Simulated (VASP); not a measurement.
## B16As15 (a cell with a defect): single point with r2SCAN

The system is B16As15 (a cell with a defect).

```
B As
1.0
    -4.80934    4.80934   -4.80934
     4.80934    4.80934    4.80934
     4.80934   -4.80934   -4.80934
B As
16 15
Cartesian
  3.6089 -3.6039 -3.6118
  3.6141 -1.2041 -1.1965
  3.6088 1.2111 1.2035
  3.7175 3.7140 3.5042
  1.2146 -1.1990 -3.6115
  1.2147 1.2109 -1.2016
  1.2147 3.6053 1.2032
  6.0239 1.2056 -1.1966
  -1.1955 1.2108 -3.6113
  -1.2007 3.6106 -1.1962
  3.7187 1.1016 -3.5023
  3.6088 3.6048 -1.2020
  -3.6001 3.6051 -3.6119
  1.1045 1.1009 -6.1161
  1.1043 3.7154 -3.5013
  1.2092 6.0205 -1.1964
  0.0007 -0.0032 0.0159
  4.8227 -2.3859 -2.3978
  4.8227 -0.0028 -0.0147
  4.8099 2.3928 2.4120
  2.4117 -2.4014 -4.8086
  2.3963 0.0100 -2.4106
  2.4117 2.4080 0.0008
  2.3963 4.8062 2.4120
  0.0133 0.0096 -4.7931
  0.0132 2.3926 -2.4102
  0.0007 4.8192 -0.0147
  4.8102 2.4234 -2.4106
  -2.3979 2.4081 -4.8087
  -2.3823 4.8189 -2.3978
  2.4271 4.8065 -2.4103
```

```yaml
Program: VASP 6.6.1
Task: single point
Functional: r2SCAN
Potentials_or_basis: VASP PAW PBE potentials, release 64 (B, As)
Cutoff: 460 eV
k_mesh: 1 × 1 × 1, shifted
Occupations: fermi-dirac, width 0.01 eV
Spin: no spin polarisation
```

| Quantity | Value |
| --- | --- |
| Largest force | 0.053 eV/Å |

Forces on the atoms (eV/Å):
```
B   -0.007 -0.004 -0.008
B    0.008 -0.008  0.008
B   -0.007  0.007  0.004
B    0.032  0.030 -0.030
B    0.008  0.010 -0.007
B    0.007  0.009 -0.010
B    0.008 -0.009  0.006
B    0.009 -0.007  0.010
B    0.011  0.010 -0.010
B   -0.006  0.007  0.008
B    0.024 -0.030  0.030
B   -0.007 -0.005 -0.005
B   -0.006 -0.007 -0.006
B   -0.028 -0.028 -0.025
B   -0.025  0.027  0.026
B   -0.005  0.006  0.008
As  -0.006 -0.002 -0.018
As   0.002 -0.016  0.003
As   0.000 -0.003  0.018
As  -0.006  0.017  0.001
As  -0.004 -0.001 -0.001
As   0.019  0.000 -0.001
As  -0.002  0.000 -0.001
As   0.017 -0.004  0.001
As   0.001  0.001 -0.020
As   0.001  0.018 -0.001
As  -0.004  0.000  0.017
As  -0.006 -0.016  0.000
As   0.002 -0.002  0.000
As  -0.014  0.005  0.004
As  -0.016 -0.005 -0.001
```

Levels at points of the mesh, in eV from the Fermi level:
| k point | band 58 | band 59 | band 60 | band 61 | band 62 | band 63 | band 64 | band 65 |
| --- | --- | --- | --- | --- | --- | --- | --- | --- |
| (0.25, 0.25, 0.25) | -0.62 | -0.62 | -0.62 | -0.28 | 1.83 | 1.83 | 1.83 | 3.25 |

It took 6.2 min on 1 thread of Intel(R) Xeon(R) Processor (Emerald Rapids) (shared host), peak memory 0.53 GiB.

Caveat: the k points lie up to 0.92 Å⁻¹ apart, too coarse for converged energies, forces and pressures; the cell carries a net charge on a neutralising background, which shifts energy and pressure; the cell is charged against a uniform background, so pressure and absolute levels hang on convention; the PAW data sets were made with another functional, which shifts forces and pressure a little.
